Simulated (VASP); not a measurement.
# Ga5H9 (I4mm) in VASP: relaxation of the atoms with r2SCAN

Aim: the relaxation of the atoms of Ga5H9 with r2SCAN.

Program: VASP 6.6.1. These are calculated values, not measurements. Logs are shortened: lines on timing, memory, paths and dates and some standing lists are left out, and cuts for length are marked.

### 1 The cell of the first run

It takes space group I4mm (No. 107, tetragonal). Conventional cell: a = 8.452 Å, b = 8.452 Å, c = 6.351 Å, α = 90.00°, β = 90.00°, γ = 90.00°. Within 2.0 Å of Ga (site symmetry 4mm) lie 1 H at 1.43 Å and 4 Ga at 1.96 Å. Ga (site symmetry m) has 3 H at 1.42 to 1.59 Å and 1 Ga at 1.96 Å within 2.0 Å. Within 1.9 Å of H (site symmetry m) lie 1 Ga at 1.42 Å. H (site symmetry 4mm) has 1 Ga at 1.43 Å within 1.9 Å. Within 2.1 Å of H (site symmetry m) lie 2 Ga at 1.59 Å.

### 2 Relaxation of the atoms, r2SCAN

POSCAR

```
Ga5H9
1.0
    0.0000000000      0.0000000000      6.3508120000
    4.2260050000     -4.2260050000      3.1754060000
    4.2260050000      4.2260050000     -3.1754060000
Ga H
5 9
Direct
    0.2020000000      0.0000000000      0.0000000000
    0.0000000000      0.1750000000      0.1750000000
    0.1750000000      0.8250000000      0.1750000000
    0.0000000000      0.8250000000      0.8250000000
    0.8250000000      0.1750000000      0.8250000000
    0.0920000000      0.3280000000      0.3280000000
    0.4200000000      0.6720000000      0.3280000000
    0.0920000000      0.6720000000      0.6720000000
    0.7640000000      0.3280000000      0.6720000000
    0.4270000000      0.0000000000      0.0000000000
    0.9710000000      0.0000000000      0.2720000000
    0.9710000000      0.7280000000      0.0000000000
    0.6990000000      0.0000000000      0.7280000000
    0.6990000000      0.2720000000      0.0000000000
```

INCAR.step1

```
SYSTEM = Ga5H9
ALGO = Normal ; EDIFF = 1E-4
ENCUT = 520 ; GGA = PE
ISMEAR = 0 ; KPAR = 4
LASPH = .True. ; LCHARG = .False.
LREAL = .False. ; LWAVE = .True.
NELM = 60 ; PREC = Accurate
SIGMA = 0.0227
```

INCAR.step2

```
SYSTEM = Ga5H9
ALGO = Normal ; EDIFF = 1E-6
EDIFFG = -0.03 ; ENCUT = 520
IBRION = 2 ; ISIF = 2
ISMEAR = 0 ; ISTART = 1
KPAR = 4 ; LASPH = .True.
LCHARG = .False. ; LMIXTAU = .True.
LREAL = .False. ; LWAVE = .False.
METAGGA = R2SCAN ; NELM = 60
NSW = 60 ; PREC = Accurate
SIGMA = 0.0227
```

KPOINTS

```
k-points
0
Gamma
  5 5 5
  0 0 0
```

Potentials or basis: VASP PAW PBE potentials, release 64 (Ga_d, H).

On the command line:

```
$ cat potpaw_PBE.64/Ga_d/POTCAR potpaw_PBE.64/H/POTCAR > POTCAR
$ cp INCAR.step1 INCAR
$ mpirun -np 4 vasp_std > vasp.out
$ cp INCAR.step2 INCAR
$ mpirun -np 4 vasp_std > vasp.out
```

OUTCAR:

```text
SYSTEM = Ga5H9
   EDIFF = 1E-6
   EDIFFG = -0.03
   ENCUT = 520
   IBRION = 2
   ISIF = 2
   ISMEAR = 0
   ISTART = 1
   LASPH = .True.
   LREAL = .False.
   METAGGA = R2SCAN
   NELM = 60
   NSW = 60
   PREC = Accurate

 ion  position               nearest neighbor table
   1  0.202  0.000  0.000-  10 1.43   3 1.96   4 1.96   5 1.96   2 1.96
   2  0.000  0.175  0.175-   6 1.42  11 1.59  14 1.59   1 1.96   5 2.09   3 2.09
   3  0.175  0.825  0.175-   7 1.42  11 1.59  12 1.59   1 1.96   4 2.09   2 2.09
   4  0.000  0.825  0.825-   8 1.42  12 1.59  13 1.59   1 1.96   5 2.09   3 2.09
   5  0.825  0.175  0.825-   9 1.42  13 1.59  14 1.59   1 1.96   4 2.09   2 2.09
   6  0.092  0.328  0.328-   2 1.42
   7  0.420  0.672  0.328-   3 1.42
   8  0.092  0.672  0.672-   4 1.42
   9  0.764  0.328  0.672-   5 1.42
  10  0.427  0.000  0.000-   1 1.43
  11  0.971  0.000  0.272-   2 1.59   3 1.59
  12  0.971  0.728  0.000-   3 1.59   4 1.59
  13  0.699  0.000  0.728-   4 1.59   5 1.59
  14  0.699  0.272  0.000-   2 1.59   5 1.59

  LATTYP: Found a body centered tetragonal cell.
 ALAT       =     8.4520100000
 C/A-ratio  =     0.7513966500

  Lattice vectors:

 A1 = (   4.2260050000,  -4.2260050000,  -3.1754060000)
 A2 = (  -4.2260050000,   4.2260050000,  -3.1754060000)
 A3 = (   4.2260050000,   4.2260050000,   3.1754060000)

Analysis of symmetry for initial positions (statically):
=====================================================================
 Subroutine PRICEL returns:
 Original cell was already a primitive cell.

 Routine SETGRP: Setting up the symmetry group for a
 body centered tetragonal supercell.

 Subroutine GETGRP returns: Found  8 space group operations
 (whereof  8 operations were pure point group operations)
 out of a pool of 16 trial point group operations.

The static configuration has the point symmetry C_4v.

Analysis of symmetry for dynamics (positions and initial velocities):
=====================================================================
 Subroutine PRICEL returns:
 Original cell was already a primitive cell.

 Routine SETGRP: Setting up the symmetry group for a
 body centered tetragonal supercell.

 Subroutine GETGRP returns: Found  8 space group operations
 (whereof  8 operations were pure point group operations)
 out of a pool of 16 trial point group operations.

The dynamic configuration has the point symmetry C_4v.

 Subroutine INISYM returns: Found  8 space group operations
 (whereof  8 operations are pure point group operations),
 and found     1 'primitive' translations

----------------------------------------------------------------------------------------

                                     Primitive cell

  volume of cell :     226.8398

  direct lattice vectors                    reciprocal lattice vectors
     0.000000000  0.000000000  6.350812000     0.000000000  0.118315052  0.157460180
     4.226005000 -4.226005000  3.175406000     0.118315052 -0.118315052  0.000000000
     4.226005000  4.226005000 -3.175406000     0.118315052  0.118315052  0.000000000

  length of vectors
     6.350812000  6.767676099  6.767676099     0.196957254  0.167322751  0.167322751

  position of ions in fractional coordinates (direct lattice)
     0.202000000  0.000000000  0.000000000
     0.000000000  0.175000000  0.175000000
     0.175000000  0.825000000  0.175000000
     0.000000000  0.825000000  0.825000000
     0.825000000  0.175000000  0.825000000
     0.092000000  0.328000000  0.328000000
     0.420000000  0.672000000  0.328000000
     0.092000000  0.672000000  0.672000000
     0.764000000  0.328000000  0.672000000
     0.427000000  0.000000000  0.000000000
     0.971000000  0.000000000  0.272000000
     0.971000000  0.728000000  0.000000000
     0.699000000  0.000000000  0.728000000
     0.699000000  0.272000000  0.000000000

  ion indices of the primitive-cell ions
   primitive index   ion index
                 1           1
                 2           2
                 3           3
                 4           4
                 5           5
                 6           6
                 7           7
                 8           8
                 9           9
                10          10
                11          11
                12          12
                13          13
                14          14

----------------------------------------------------------------------------------------

 KPOINTS: k-points

Automatic generation of k-mesh.
 Grid dimensions read from file:
 generate k-points for:    5    5    5

 Generating k-lattice:

  Cartesian coordinates                     Fractional coordinates (reciprocal lattice)
     0.000000000  0.023663010  0.031492036     0.200000000  0.000000000  0.000000000
     0.023663010 -0.023663010  0.000000000     0.000000000  0.200000000  0.000000000
     0.023663010  0.023663010  0.000000000     0.000000000  0.000000000  0.200000000

  Length of vectors
     0.039391451  0.033464550  0.033464550

  Shift w.r.t. Gamma in fractional coordinates (k-lattice)
     0.000000000  0.000000000  0.000000000

 Subroutine IBZKPT returns following result:
 ===========================================

 Found     18 irreducible k-points:

 Following reciprocal coordinates:
            Coordinates               Weight
  0.000000  0.000000  0.000000      1.000000
  0.200000  0.000000 -0.000000      8.000000
  0.400000  0.000000 -0.000000      8.000000
  0.000000  0.200000  0.000000      4.000000
  0.400000  0.200000 -0.000000      8.000000
 -0.400000  0.200000  0.000000     16.000000
[... 10 lines left out ...]
  0.000000  0.400000  0.400000      4.000000
  0.200000 -0.400000  0.400000      2.000000
   k-points           NKPTS =     18   k-points in BZ     NKDIM =     18   number of bands    NBANDS=     45
   number of dos      NEDOS =    301   number of ions     NIONS =     14
   total plane-waves  NPLWV = 120000
   dimension x,y,z NGX =    48 NGY =   50 NGZ =   50
   dimension x,y,z NGXF=    96 NGYF=  100 NGZF=  100
   ions per type =               5   9
   NGX,Y,Z   is equivalent  to a cutoff of  12.57, 12.28, 12.28 a.u.
   NGXF,Y,Z  is equivalent  to a cutoff of  25.13, 24.56, 24.56 a.u.
 SYSTEM =  Ga5H9
   PREC   = accura    normal or accurate (medium, high low for compatibility)
   ISTART =      1    job   : 0-new  1-cont  2-samecut
   ICHARG =      0    charge: 1-file 2-atom 10-const
   ISPIN  =      1    spin polarized calculation?
   LNONCOLLINEAR =      F non collinear calculations
   LSORBIT =      F    spin-orbit coupling
   LASPH  =      T    aspherical Exc in radial PAW
   ENCUT  =  520.0 eV  38.22 Ry    6.18 a.u.  11.81 12.58 12.58*2*pi/ulx,y,z
   NELM   =     60;   NELMIN=  2; NELMDL=  0     # of ELM steps
   EDIFF  = 0.1E-05   stopping-criterion for ELM
   LREAL  =      F    real-space projection
   EDIFFG = -.3E-01   stopping-criterion for IOM
   NSW    =     60    number of steps for IOM
   IBRION =      2    ionic relax: 0-MD 1-quasi-New 2-CG
   NFREE  =      1    steps in history (QN), initial steepest desc. (CG)
   ISIF   =      2    stress and relaxation
   ISYM   =      2    0-nonsym 1-usesym 2-fastsym
   POTIM  = 0.5000    time-step for ionic-motion
   TEBEG  =    0.0;   TEEND  =   0.0 temperature during run
   PSTRESS=    0.0 pullay stress
   NELECT =      74.0000    total number of electrons
   NUPDOWN=      -1.0000    fix difference up-down
   EMIN   =  10.00;   EMAX   =-10.00  energy-range for DOS
   EFERMI =   0.00;   METHOD = LEGACY
   ISMEAR =     0;   SIGMA  =   0.02  broadening in eV -4-tet -1-fermi 0-gaus
   EFERMI_NEDOS =   21; number of points for ismear=-14 and -15
   IALGO  =     38    algorithm
   IMIX   =      4    mixing-type and parameters
     AMIX     =   0.40;   BMIX     =  1.00
     AMIX_MAG =   1.60;   BMIX_MAG =  1.00
  volume/ion in A,a.u.               =      16.20       109.34
  Fermi-wavevector in a.u.,A,eV,Ry     =   1.126970  2.129664 17.280231  1.270061
  Thomas-Fermi vector in A             =   2.263654
   LORBIT       =      0    0 simple, 1 ext, 2 COOP (PROOUT), +10 PAW based schemes
   METAGGA = R2SCAN    functional components
   LHFCALC =     F    Hartree Fock is set to
   AEXX    =    0.0000 exact exchange contribution
   IVDW    =     0    specifies the selected vdW correction
   LEPSILON=     F    determine dielectric tensor
   LRPA    =     F    only Hartree local field effects (RPA)
 conjugate gradient relaxation of ions
 non-spin polarized calculation
 Gauss-broadening in eV      SIGMA  =   0.02
  energy-cutoff  :      520.00
  volume of cell :      226.84
 maximum number of plane-waves:      6155
   NGX = 23   NGY = 25   NGZ = 25

--------------------------------------- Ionic step        1  -------------------------------------------

 number of electron      73.9999996 magnetization

 Free energy of the ion-electron system (eV)
  ---------------------------------------------------
  ext. energy  EPLUGINS =         0.00000000
  ---------------------------------------------------
  free energy    TOTEN  =       -72.54122762 eV

  energy without entropy =      -72.54122762  energy(sigma->0) =      -72.54122762

------------------------ aborting loop because EDIFF is reached ----------------------------------------

  FORCE on cell =-STRESS in cart. coord.  units (eV):
  Direction    XX          YY          ZZ          XY          YZ          ZX
  --------------------------------------------------------------------------------------
  -------------------------------------------------------------------------------------
  Total       53.8933164     53.8933164     37.4539208      0.0000000      0.0000000      0.0000000
  in kB      380.6503436    380.6503436    264.5383283      0.0000000      0.0000000      0.0000000
  external PRESSURE =     341.9463385 kB  Pullay stress =       0.0000000 kB
[... 125 lines left out ...]
  FREE ENERGIE OF THE ION-ELECTRON SYSTEM (eV)
  ---------------------------------------------------
  free  energy   TOTEN  =       -77.0835389786 eV

  energy  without entropy=      -77.0835389786  energy(sigma->0) =      -77.08353898

 E-fermi :   0.2855     XC(G=0):  -7.9836

 val. band max:        0.1287733092   @ k =   0.0000   0.4000   0.4000
 cond. band min:       0.4547018602   @ k =   0.0000   0.0000   0.0000
 fundamental gap:      0.3259285510
 Fermi energy:         0.2854748873

 k-point     1 :       0.0000    0.0000    0.0000
  band No.  band energies     occupation
      1     -15.6916      2.00000
      2     -15.6160      2.00000
      3     -15.5677      2.00000
      4     -15.5677      2.00000
      5     -15.5307      2.00000
      6     -15.5080      2.00000
[... 853 lines left out ...]
     44       4.7226      0.00000
     45       5.0538      0.00000

[... ionic steps 4 to 32 ...]

--------------------------------------- Ionic step       33  -------------------------------------------

 number of electron      73.9999982 magnetization

------------------------ aborting loop because EDIFF is reached ----------------------------------------

  FORCE on cell =-STRESS in cart. coord.  units (eV):
  Direction    XX          YY          ZZ          XY          YZ          ZX
  --------------------------------------------------------------------------------------
  -------------------------------------------------------------------------------------
  Total        1.2699305      1.2699305     -0.3884533      0.0000000      0.0000000      0.0000000
  in kB        8.9695631      8.9695631     -2.7436591      0.0000000      0.0000000      0.0000000
  external PRESSURE =       5.0651557 kB  Pullay stress =       0.0000000 kB
[... 81 lines left out ...]
  energy  without entropy=      -85.0887907993  energy(sigma->0) =      -85.08879080

--------------------------------------- Ionic step       35  -------------------------------------------

 number of electron      73.9999982 magnetization

 Free energy of the ion-electron system (eV)
  ---------------------------------------------------
  ext. energy  EPLUGINS =         0.00000000
  ---------------------------------------------------
  free energy    TOTEN  =       -85.08898460 eV

  energy without entropy =      -85.08898460  energy(sigma->0) =      -85.08898460

 E-fermi :  -0.8204     XC(G=0):  -7.9286

 val. band max:       -0.9499843845   @ k =   0.0000   0.4000   0.4000
 cond. band min:       1.8148363413   @ k =   0.0000   0.0000   0.0000
 fundamental gap:      2.7648207258
 Fermi energy:        -0.8203785689

 k-point     1 :       0.0000    0.0000    0.0000
  band No.  band energies     occupation
      1     -15.6881      2.00000
      2     -15.6751      2.00000
      3     -15.5324      2.00000
      4     -15.5324      2.00000
      5     -15.5093      2.00000
      6     -15.5092      2.00000
[... 894 lines left out ...]
  FREE ENERGIE OF THE ION-ELECTRON SYSTEM (eV)
  ---------------------------------------------------
  free  energy   TOTEN  =       -85.0889845989 eV

  energy  without entropy=      -85.0889845989  energy(sigma->0) =      -85.08898460

 reached required accuracy - stopping structural energy minimisation
```

Run time: 56 min. Hardware: 4 MPI ranks of Intel Xeon 6975P-C (Granite Rapids), shared host; peak memory 0.49 GiB.

What came out:

* Free energy: -85.0890 eV
* Pressure after relaxing: 0.5 GPa
* Largest force after relaxing: 0.022 eV/Å
* Band gap on the k mesh: 2.76 eV (least direct gap 3.01 eV)

Forces in eV/Å, atoms in the order of the input:
```
Ga   0.000  0.000 -0.018
Ga   0.010  0.000 -0.001
Ga   0.000  0.010 -0.001
Ga  -0.010  0.000 -0.001
Ga   0.000 -0.010 -0.001
H   -0.009  0.000  0.019
H    0.000 -0.009  0.019
H    0.009  0.000  0.019
H    0.000  0.009  0.019
H    0.000  0.000 -0.022
H    0.000  0.000 -0.008
H    0.000  0.000 -0.008
H    0.000  0.000 -0.008
H    0.000  0.000 -0.008
```

Stress tensor (GPa, compression positive):
```
 0.91  0.00  0.00
 0.00  0.91  0.00
 0.00  0.00 -0.24
```

Final structure:
```xyz
14
Lattice="0.0000 0.0000 6.3508 4.2260 -4.2260 3.1754 4.2260 4.2260 -3.1754" Properties=species:S:1:pos:R:3 pbc="T T T"
Ga    4.2260    4.2260   -1.3239
Ga    1.8251    0.0000    0.1567
Ga    4.2260   -2.4009    3.3321
Ga    6.6269    0.0000    0.1567
Ga    4.2260    2.4009    3.3321
H     3.3459    0.0000    0.0254
H     4.2260   -0.8801    3.2008
H     5.1061    0.0000    0.0254
H     4.2260    0.8801    3.2008
H     4.2260    4.2260    0.1976
H     1.2136    1.2136    5.3977
H     3.0124   -3.0124    8.5731
H     3.0124    3.0124    2.2223
H     1.2136   -1.2136    5.3977
```

Caveat: the PAW data sets were made with another functional, which shifts forces and pressure a little.
